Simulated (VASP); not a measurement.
# Ba2HgW2 (P4/mmm) in VASP: a series of runs

Runs on Ba2HgW2. Level: PBE. Tasks: single point.

Everything below comes from runs of VASP 6.6.1. Logs are shortened: lines on timing, memory, paths and dates and some standing lists are left out, and cuts for length are marked.

## Step 1: The cell of the first run

It takes space group P4/mmm (No. 123, tetragonal). Conventional cell: a = 6.029 Å, b = 6.029 Å, c = 5.255 Å, α = 90.00°, β = 90.00°, γ = 90.00°. Within 3.5 Å of Ba (site symmetry mmm) lie 2 W at 2.63 Å and 2 Hg at 3.01 Å. Within 4.0 Å of Hg (site symmetry 4/mmm) lie 4 Ba at 3.01 Å and 8 W at 4.00 Å. Within 3.5 Å of W (site symmetry mmm) lie 2 Ba at 2.63 Å.

The cell was generated, and may not be a known phase.

## Step 2: Single point, PBE

File INCAR:

```
ALGO = Normal
EDIFF = 1E-6
ENCUT = 500
GGA = PE
GGA_COMPAT = False
ISIF = 2
ISMEAR = 0
LASPH = True
LCHARG = False
LREAL = False
LWAVE = False
NBANDS = 38
NELM = 120
PREC = Accurate
SIGMA = 0.2
```

File KPOINTS:

```
k-points
0
Gamma
  3 3 3
```

File POSCAR:

```
Ba2HgW2
1.0
    6.0293799660      0.0000000000      0.0000000000
    0.0000000000      6.0293799660      0.0000000000
    0.0000000000      0.0000000000      5.2554758091
Ba Hg W
2 1 2
Direct
    0.0000000000      0.5000000000      0.5000000000
    0.5000000000      0.0000000000      0.5000000000
    0.5000000000      0.5000000000      0.5000000000
    0.0000000000      0.5000000000      0.0000000000
    0.5000000000      0.0000000000      0.0000000000
```

Potentials or basis: VASP PAW PBE potentials, release 64 (Ba_sv, Hg, W_sv).

Launch:

```
$ cat potpaw_PBE.64/Ba_sv/POTCAR potpaw_PBE.64/Hg/POTCAR potpaw_PBE.64/W_sv/POTCAR > POTCAR
$ mpirun -np 1 vasp_std > vasp.out
```

OUTCAR:

```text
EDIFF = 1E-6
   ENCUT = 500
   GGA = PE
   ISIF = 2
   ISMEAR = 0
   LASPH = True
   LREAL = False
   NELM = 120
   PREC = Accurate

 ion  position               nearest neighbor table
   1  0.000  0.500  0.500-   4 2.63   4 2.63   3 3.01   3 3.01   2 4.26   2 4.26   2 4.26   2 4.26

   2  0.500  0.000  0.500-   5 2.63   5 2.63   3 3.01   3 3.01   1 4.26   1 4.26   1 4.26   1 4.26

   3  0.500  0.500  0.500-   1 3.01   2 3.01   2 3.01   1 3.01
   4  0.000  0.500  0.000-   1 2.63   1 2.63
   5  0.500  0.000  0.000-   2 2.63   2 2.63

  LATTYP: Found a simple tetragonal cell.
 ALAT       =     6.0293799660
 C/A-ratio  =     0.8716444873

  Lattice vectors:

 A1 = (   6.0293799660,   0.0000000000,   0.0000000000)
 A2 = (   0.0000000000,   6.0293799660,   0.0000000000)
 A3 = (   0.0000000000,   0.0000000000,   5.2554758091)

Analysis of symmetry for initial positions (statically):
=====================================================================
 Subroutine PRICEL returns:
 Original cell was already a primitive cell.

 Routine SETGRP: Setting up the symmetry group for a
 simple tetragonal supercell.

 Subroutine GETGRP returns: Found 16 space group operations
 (whereof 16 operations were pure point group operations)
 out of a pool of 16 trial point group operations.

The static configuration has the point symmetry D_4h.

Analysis of symmetry for dynamics (positions and initial velocities):
=====================================================================
 Subroutine PRICEL returns:
 Original cell was already a primitive cell.

 Routine SETGRP: Setting up the symmetry group for a
 simple tetragonal supercell.

 Subroutine GETGRP returns: Found 16 space group operations
 (whereof 16 operations were pure point group operations)
 out of a pool of 16 trial point group operations.

The dynamic configuration has the point symmetry D_4h.

 Subroutine INISYM returns: Found 16 space group operations
 (whereof 16 operations are pure point group operations),
 and found     1 'primitive' translations

----------------------------------------------------------------------------------------

                                     Primitive cell

  volume of cell :     191.0545

  direct lattice vectors                    reciprocal lattice vectors
[... 72 lines left out ...]
   ENCUT  =  500.0 eV  36.75 Ry    6.06 a.u.  10.99 10.99  9.58*2*pi/ulx,y,z
   NELM   =    120;   NELMIN=  2; NELMDL= -5     # of ELM steps
   EDIFF  = 0.1E-05   stopping-criterion for ELM
   LREAL  =      F    real-space projection
   EDIFFG = 0.1E-04   stopping-criterion for IOM
   NSW    =      0    number of steps for IOM
   IBRION =     -1    ionic relax: 0-MD 1-quasi-New 2-CG
   NFREE  =      0    steps in history (QN), initial steepest desc. (CG)
   ISIF   =      2    stress and relaxation
   ISYM   =      2    0-nonsym 1-usesym 2-fastsym
   POTIM  = 0.5000    time-step for ionic-motion
   TEBEG  =    0.0;   TEEND  =   0.0 temperature during run
   PSTRESS=    0.0 pullay stress
   NELECT =      60.0000    total number of electrons
   NUPDOWN=      -1.0000    fix difference up-down
   EMIN   =  10.00;   EMAX   =-10.00  energy-range for DOS
   EFERMI =   0.00;   METHOD = LEGACY
   ISMEAR =     0;   SIGMA  =   0.20  broadening in eV -4-tet -1-fermi 0-gaus
   EFERMI_NEDOS =   21; number of points for ismear=-14 and -15
   IALGO  =     38    algorithm
   IMIX   =      4    mixing-type and parameters
     AMIX     =   0.40;   BMIX     =  1.00
     AMIX_MAG =   1.60;   BMIX_MAG =  1.00
  volume/ion in A,a.u.               =      38.21       257.86
  Fermi-wavevector in a.u.,A,eV,Ry     =   1.112772  2.102834 16.847566  1.238261
  Thomas-Fermi vector in A             =   2.249350
   LORBIT       =      0    0 simple, 1 ext, 2 COOP (PROOUT), +10 PAW based schemes
   GGA     = PE    functional components
   LHFCALC =     F    Hartree Fock is set to
   AEXX    =    0.0000 exact exchange contribution
   IVDW    =     0    specifies the selected vdW correction
   LEPSILON=     F    determine dielectric tensor
   LRPA    =     F    only Hartree local field effects (RPA)
 non-spin polarized calculation
 Gauss-broadening in eV      SIGMA  =   0.20
  energy-cutoff  :      500.00
  volume of cell :      191.05
 maximum number of plane-waves:      4888
 NGX is ok and might be reduce to    48
   NGX = 21   NGY = 21   NGZ = 19

 number of electron      59.9999997 magnetization

 Free energy of the ion-electron system (eV)
  ---------------------------------------------------
  ext. energy  EPLUGINS =         0.00000000
  ---------------------------------------------------
  free energy    TOTEN  =       -14.31871779 eV

  energy without entropy =      -14.14022056  energy(sigma->0) =      -14.22946917

 E-fermi :   2.2782     XC(G=0):  -8.6971

 val. band max:        2.2505688118   @ k =   0.0000   0.0000   0.0000
 cond. band min:       2.2988829042   @ k =   0.3333   0.3333   0.3333
 fundamental gap:      0.0483140925
 Fermi energy:         2.2782071326

 k-point     1 :       0.0000    0.0000    0.0000
  band No.  band energies     occupation
      1     -71.5913      2.00000
      2     -71.5912      2.00000
      3     -35.8899      2.00000
      4     -35.8899      2.00000
      5     -35.8376      2.00000
      6     -35.8376      2.00000
[... 235 lines left out ...]
     37       3.3895      0.00000
     38       3.9812      0.00000

------------------------ aborting loop because EDIFF is reached ----------------------------------------

  FORCE on cell =-STRESS in cart. coord.  units (eV):
  Direction    XX          YY          ZZ          XY          YZ          ZX
  --------------------------------------------------------------------------------------
  -------------------------------------------------------------------------------------
  Total        1.2986720      1.2986720      5.4935100      0.0000000     -0.0000000      0.0000000
  in kB       10.8906228     10.8906228     46.0684029      0.0000000     -0.0000000      0.0000000
  external PRESSURE =      22.6165495 kB  Pullay stress =       0.0000000 kB

 VOLUME and BASIS-vectors are now :
 -----------------------------------------------------------------------------
  energy-cutoff  :      500.00
  volume of cell :      191.05
      direct lattice vectors                 reciprocal lattice vectors
     6.029379966  0.000000000  0.000000000     0.165854533  0.000000000  0.000000000
     0.000000000  6.029379966  0.000000000     0.000000000  0.165854533  0.000000000
     0.000000000  0.000000000  5.255475809     0.000000000  0.000000000  0.190277729

 POSITION                                       TOTAL-FORCE (eV/Angst)
 -----------------------------------------------------------------------------------
      0.00000      3.01469      2.62774         0.000000      0.000000      0.000000
      3.01469      0.00000      2.62774         0.000000      0.000000      0.000000
      3.01469      3.01469      2.62774         0.000000      0.000000      0.000000
      0.00000      3.01469      0.00000         0.000000      0.000000      0.000000
      3.01469      0.00000      0.00000         0.000000      0.000000      0.000000
 -----------------------------------------------------------------------------------
    total drift:                                0.000000      0.000000      0.000000

  FREE ENERGIE OF THE ION-ELECTRON SYSTEM (eV)
  ---------------------------------------------------
  free  energy   TOTEN  =       -14.3187177860 eV

  energy  without entropy=      -14.1402205603  energy(sigma->0) =      -14.22946917
```

It took 51 s on 1 thread of Intel Xeon 8481C, shared host; peak memory 0.3 GiB.

What came out:

| Property | Result |
| --- | --- |
| Free energy | -14.3187 eV |
| Pressure | 2.3 GPa |
| Band gap on the k mesh | zero (bands 30 and 31 overlap by 1.14 eV) |

Caveat: the k points lie up to 0.40 Å⁻¹ apart, too coarse for converged energies and pressures of a metal; spin-orbit coupling is left out, which moves the levels of the heavy elements.

## Step 3: Single point, PBE

This run uses another cell than the first one, of 30.12 Å³/atom.

File INCAR:

```
SYSTEM = Ba2HgW2
PREC = Accurate
ENCUT = 500
EDIFF = 1E-6
ISMEAR = 0
SIGMA = 0.2
LREAL = .FALSE.
LASPH = .TRUE.
NELM = 120
ALGO = Normal
ISIF = 2
LWAVE = .FALSE.
LCHARG = .TRUE.
GGA = PE
LELF = .TRUE.
LVHAR = .TRUE.
NBANDS = 38
GGA_COMPAT = .FALSE.
```

File KPOINTS:

```
Automatic mesh
0
G
  4 4 2
  0 0 0
```

File POSCAR:

```
Ba2HgW2
1.0
    3.6956006741      0.0000000000      0.0000000000
    0.0000000000      3.6956006741      0.0000000000
    0.0000000000      0.0000000000     11.0272349702
Ba Hg W
2 1 2
Direct
    0.5000000000      0.5000000000      0.7196867132
    0.5000000000      0.5000000000      0.2803132868
    0.0000000000      0.0000000000      0.5000000000
    0.5000000000      0.5000000000      0.0000000000
    0.0000000000      0.0000000000      0.0000000000
```

Potentials or basis: VASP PAW PBE potentials, release 64 (Ba_sv, Hg, W_sv).

Launch:

```
$ cat potpaw_PBE.64/Ba_sv/POTCAR potpaw_PBE.64/Hg/POTCAR potpaw_PBE.64/W_sv/POTCAR > POTCAR
$ mpirun -np 1 vasp_std > vasp.out
```

OUTCAR:

```text
SYSTEM = Ba2HgW2
   PREC = Accurate
   ENCUT = 500
   EDIFF = 1E-6
   ISMEAR = 0
   LREAL = .FALSE.
   LASPH = .TRUE.
   NELM = 120
   ISIF = 2
   GGA = PE

 ion  position               nearest neighbor table
   1  0.500  0.500  0.720-   4 3.09   3 3.56   3 3.56   3 3.56   3 3.56   5 4.05   5 4.05   5 4.05
                             5 4.05
   2  0.500  0.500  0.280-   4 3.09   3 3.56   3 3.56   3 3.56   3 3.56   5 4.05   5 4.05   5 4.05
                             5 4.05
   3  0.000  0.000  0.500-   1 3.56   2 3.56   1 3.56   2 3.56   1 3.56   2 3.56   1 3.56   2 3.56

   4  0.500  0.500  0.000-   5 2.61   5 2.61   5 2.61   5 2.61   1 3.09   2 3.09
   5  0.000  0.000  0.000-   4 2.61   4 2.61   4 2.61   4 2.61   2 4.05   2 4.05   1 4.05   2 4.05
                             1 4.05   1 4.05   2 4.05   1 4.05

  LATTYP: Found a simple tetragonal cell.
 ALAT       =     3.6956006741
 C/A-ratio  =     2.9838816319

  Lattice vectors:

 A1 = (   3.6956006741,   0.0000000000,   0.0000000000)
 A2 = (   0.0000000000,   3.6956006741,   0.0000000000)
 A3 = (   0.0000000000,   0.0000000000,  11.0272349702)

Analysis of symmetry for initial positions (statically):
=====================================================================
 Subroutine PRICEL returns:
[... 169 lines left out ...]
 fundamental gap:      0.0836733151
 Fermi energy:         4.1682194501

 k-point     1 :       0.0000    0.0000    0.0000
  band No.  band energies     occupation
      1     -69.5858      2.00000
      2     -69.2716      2.00000
      3     -34.2319      2.00000
      4     -34.2319      2.00000
      5     -33.8240      2.00000
      6     -33.4526      2.00000
[... 481 lines left out ...]
     37       6.8800      0.00000
     38       8.0601      0.00000

------------------------ aborting loop because EDIFF is reached ----------------------------------------

  FORCE on cell =-STRESS in cart. coord.  units (eV):
  Direction    XX          YY          ZZ          XY          YZ          ZX
  --------------------------------------------------------------------------------------
  -------------------------------------------------------------------------------------
  Total        0.5021141      0.5021141      1.0422672      0.0000000      0.0000000     -0.0000000
  in kB        5.3416601      5.3416601     11.0879936      0.0000000      0.0000000     -0.0000000
  external PRESSURE =       7.2571046 kB  Pullay stress =       0.0000000 kB

 VOLUME and BASIS-vectors are now :
 -----------------------------------------------------------------------------
  energy-cutoff  :      500.00
  volume of cell :      150.60
      direct lattice vectors                 reciprocal lattice vectors
     3.695600674  0.000000000  0.000000000     0.270592006  0.000000000  0.000000000
     0.000000000  3.695600674  0.000000000     0.000000000  0.270592006  0.000000000
     0.000000000  0.000000000 11.027234970     0.000000000  0.000000000  0.090684564

 POSITION                                       TOTAL-FORCE (eV/Angst)
 -----------------------------------------------------------------------------------
      1.84780      1.84780      7.93615         0.000000     -0.000000     -0.090973
      1.84780      1.84780      3.09108         0.000000      0.000000      0.090973
      0.00000      0.00000      5.51362         0.000000     -0.000000      0.000000
      1.84780      1.84780      0.00000         0.000000     -0.000000      0.000000
      0.00000      0.00000      0.00000         0.000000     -0.000000      0.000000
 -----------------------------------------------------------------------------------
    total drift:                               -0.000000      0.000000     -0.000000

  FREE ENERGIE OF THE ION-ELECTRON SYSTEM (eV)
  ---------------------------------------------------
  free  energy   TOTEN  =       -26.5507700622 eV

  energy  without entropy=      -26.4227261442  energy(sigma->0) =      -26.48674810
```

Run time: 76 s. Hardware: 1 thread of Intel Xeon 8481C, shared host; peak memory 0.27 GiB.

What came out:

```
Free energy            : -26.5508 eV
Pressure               : 0.7 GPa
Largest force          : 0.091 eV/Å
Band gap on the k mesh : zero (bands 30 and 31 overlap by 0.59 eV)
```

Forces in eV/Å, atoms in the order of the input:
```
Ba   0.000  0.000 -0.091
Ba   0.000  0.000  0.091
Hg   0.000  0.000  0.000
W    0.000  0.000  0.000
W    0.000  0.000  0.000
```

Levels at points of the mesh, in eV from the Fermi level:
```
           k point  band 28  band 29  band 30  band 31  band 32  band 33
(0.00, 0.00, 0.00)    -1.28    -1.28    -0.32     0.65     0.75     0.78
(0.50, 0.00, 0.00)    -0.40    -0.11    -0.04     0.10     0.44     0.59
(0.50, 0.50, 0.00)    -0.59    -0.59    -0.48    -0.35     1.29     1.29
(0.00, 0.00, 0.50)    -1.29    -0.84    -0.56     0.70     0.72     0.90
(0.50, 0.00, 0.50)    -0.51    -0.35    -0.11    -0.04     0.44     0.59
(0.50, 0.50, 0.50)    -0.27    -0.11    -0.11     0.49     0.49     0.74
```

Caveat: the k points lie up to 0.43 Å⁻¹ apart, too coarse for converged energies and pressures of a metal; spin-orbit coupling is left out, which moves the levels of the heavy elements.

## Step 4: Single point, PBE

This run uses another cell than the first one, of 28.40 Å³/atom.

File INCAR:

```
PREC     = Accurate       # precision mode
ENCUT    = 500            # plane-wave cutoff, eV
EDIFF    = 1E-6           # SCF threshold, eV
ISMEAR   = 0              # smearing method
SIGMA    = 0.1            # smearing width, eV
LREAL    = False          # projectors in reciprocal space
LASPH    = True           # aspherical terms in the spheres
NELM     = 120            # most SCF steps
ALGO     = Normal         # electronic algorithm
ISIF     = 2              # what is computed and relaxed
LWAVE    = False          # write WAVECAR
LCHARG   = True           # write CHGCAR
GGA      = PE             # functional
LELF     = True           # ELF
LVHAR    = True         
NBANDS   = 38             # bands
GGA_COMPAT= False
```

File KPOINTS:

```
regular mesh
0
Gamma
  4 4 2
```

File POSCAR:

```
Ba2HgW2
1.0
    3.7988395547      0.0000000000      0.0000000000
    0.0000000000      3.7988395547      0.0000000000
    0.0000000000      0.0000000000      9.8409366658
Ba Hg W
2 1 2
Direct
    0.5000000000      0.5000000000      0.7808473753
    0.5000000000      0.5000000000      0.2191526247
    0.0000000000      0.0000000000      0.0000000000
    0.5000000000      0.0000000000      0.5000000000
    0.0000000000      0.5000000000      0.5000000000
```

Launch:

```
$ cat potpaw_PBE.64/Ba_sv/POTCAR potpaw_PBE.64/Hg/POTCAR potpaw_PBE.64/W_sv/POTCAR > POTCAR
$ mpirun -np 1 vasp_std > vasp.out
```

Run time: 2 min. Hardware: 1 thread of Intel Xeon 8481C, shared host; peak memory 0.25 GiB.

It converged, with:

| Quantity | Value |
| --- | --- |
| Free energy | -26.4494 eV |
| Pressure | 2.5 GPa |
| Largest force | 0.071 eV/Å |
| Band gap on the k mesh | zero (bands 30 and 31 overlap by 0.92 eV) |

Forces in eV/Å, atoms in the order of the input:
```
Ba   0.000  0.000  0.071
Ba   0.000  0.000 -0.071
Hg   0.000  0.000  0.000
W    0.000  0.000  0.000
W    0.000  0.000  0.000
```

Stress tensor (GPa, compression positive):
```
0.52 0.00 0.00
0.00 0.52 0.00
0.00 0.00 6.55
```

Levels at points of the mesh, in eV from the Fermi level:
```tsv
k point	band 26	band 27	band 28	band 29	band 30	band 31	band 32	band 33	band 34	band 35
(0.00, 0.00, 0.00)	-1.75	-1.22	-1.19	-1.19	-0.22	0.81	1.45	1.81	2.78	2.78
(0.50, 0.00, 0.00)	-1.24	-0.78	-0.39	-0.09	-0.04	0.24	0.34	0.61	1.00	1.15
(0.50, 0.50, 0.00)	-2.24	-1.19	-1.19	-0.23	0.44	0.66	0.66	0.69	1.74	1.74
(0.00, 0.00, 0.50)	-2.11	-1.22	-1.22	-0.25	0.15	0.21	0.85	1.61	2.81	2.81
(0.50, 0.00, 0.50)	-1.22	-0.71	-0.59	-0.17	-0.09	-0.04	0.24	0.58	1.25	1.58
(0.50, 0.50, 0.50)	-2.31	-1.26	-0.77	-0.77	-0.48	-0.48	1.02	1.74	1.74	1.83
```

Caveat: the k points lie up to 0.41 Å⁻¹ apart, too coarse for converged energies and pressures of a metal; spin-orbit coupling is left out, which moves the levels of the heavy elements.

## Step 5: Summary

| cell | k mesh | smearing | gap on the mesh (eV) | pressure (GPa) | largest force (eV/Å) |
| --- | --- | --- | --- | --- | --- |
| a = 6.029, b = 6.029, c = 5.255 Å, 5 atoms, atomic positions A | 3 × 3 × 3 | gaussian 0.2 eV | none | 2.3 | - |
| a = 3.696, b = 3.696, c = 11.027 Å, 5 atoms, atomic positions B | 4 × 4 × 2 | gaussian 0.2 eV | none | 0.7 | 0.09 |
| a = 3.799, b = 3.799, c = 9.841 Å, 5 atoms, atomic positions C | 4 × 4 × 2 | gaussian 0.1 eV | none | 2.5 | 0.07 |

Alike in all rows: task single point; level PBE; potentials or basis VASP PAW PBE potentials, release 64 (Ba_sv, Hg, W_sv); no spin polarisation; cutoff (eV) 500.

Caveats: all runs use coarse meshes; spin-orbit coupling is left out, which moves the levels of the heavy elements.

Total energies depend on the potentials used, so only differences within one code and one set of settings carry meaning.

The gap in the log of VASP goes by the Fermi energy; the results here count the filled bands.